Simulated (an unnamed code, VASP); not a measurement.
**Ag: VASP beside the unnamed code**

```
CELL_PARAMETERS angstrom
0.00000 3.15598 3.79749
3.14019 0.00000 3.79749
3.14019 3.15598 0.00000
ATOMIC_POSITIONS crystal
Ag 0.24885 0.24885 0.75115
Ag 0.75115 0.75115 0.24885
```

Alike in both runs: task relaxation of cell and atoms; functional PBE; dispersion D3(BJ); k mesh 4 × 4 × 4; occupations gaussian, width 0.1 eV; no spin polarisation.

|  | VASP | unnamed code |
| --- | --- | --- |
| version | VASP 6.6.1 | unnamed code |
| potentials or method | VASP PAW PBE potentials, release 64 (Ag), cutoff 600 eV | scalar-relativistic, plane waves, PAW |
| valence electrons in the cell | 22 | 38 |

The unnamed code gave:

* gap on the k mesh at the Fermi level, each at its own relaxed structure (eV): none
* relaxed volume (Å³/atom): 19.63
* relaxed cell length with the largest relative difference (Å): 3.814

Problem. Estimate VASP's values.

Solution. gap on the k mesh at the Fermi level, each at its own relaxed structure (eV): none; relaxed volume (Å³/atom): 19.62; relaxed cell length with the largest relative difference (Å): 3.812.

A gap of «none» marks a metal or a gap that the smearing closes. VASP's potentials hold 22 valence electrons a cell and the unnamed code's 38, so a difference there can come from the potentials and not from the codes.

The k mesh is coarse, so the values compare programs but aren't converged. Noted on VASP's run: the volume moved by over 15 %.

Run times:

|  | VASP | unnamed code |
| --- | --- | --- |
| wall time | not given | 32 s |
| run on | 1 core | 1 thread |
| processor | Intel Xeon Platinum 8259CL (Skylake/Cascade Lake) | Intel Xeon at 2.5 GHz (Skylake/Cascade Lake) |
| launch command | `mpirun -np 1 vasp_std > vasp.out` | `dft run input.yaml --threads 1 --pin off --max-ram 2560MiB --backend cpu --events-out ev --progress --plain --runs-dir out` |

Each run was timed once on a shared host, so it is rough. The unnamed code's time covers its whole relaxation, of 9 steps. The unnamed code was a development build.
